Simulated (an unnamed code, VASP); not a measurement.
CdS in VASP and in the unnamed code

```
Cd S
1.0
     4.26117    0.00000    0.00000
    -2.13058    3.69028    0.00000
     0.00000    0.00000    5.80417
Cd S
1 1
Cartesian
  0.0000 0.0000 2.5695
  2.1306 1.2301 2.5208
```

Alike in both runs: task single point; functional r2SCAN; k mesh 6 × 6 × 2; no spin polarisation.

|  | VASP | unnamed code |
| --- | --- | --- |
| version | VASP 6.6.1 | unnamed code |
| potentials or method | VASP PAW PBE potentials, release 64 (Cd, S), cutoff 550 eV | plane waves, PAW |
| occupations | gaussian, width 0.01 eV | fixed |
| valence electrons in the cell | 18 | 26 |

```csv
,VASP,unnamed code,unnamed code less VASP
gap on the k mesh at the Fermi level (eV),1.90,1.91,+0.004
```

VASP's potentials were made for PBE, not for r2SCAN. VASP's potentials hold 18 valence electrons a cell and the unnamed code's 26, so a difference there can come from the potentials and not from the codes.

The k mesh is coarse, so the values compare programs but aren't converged.
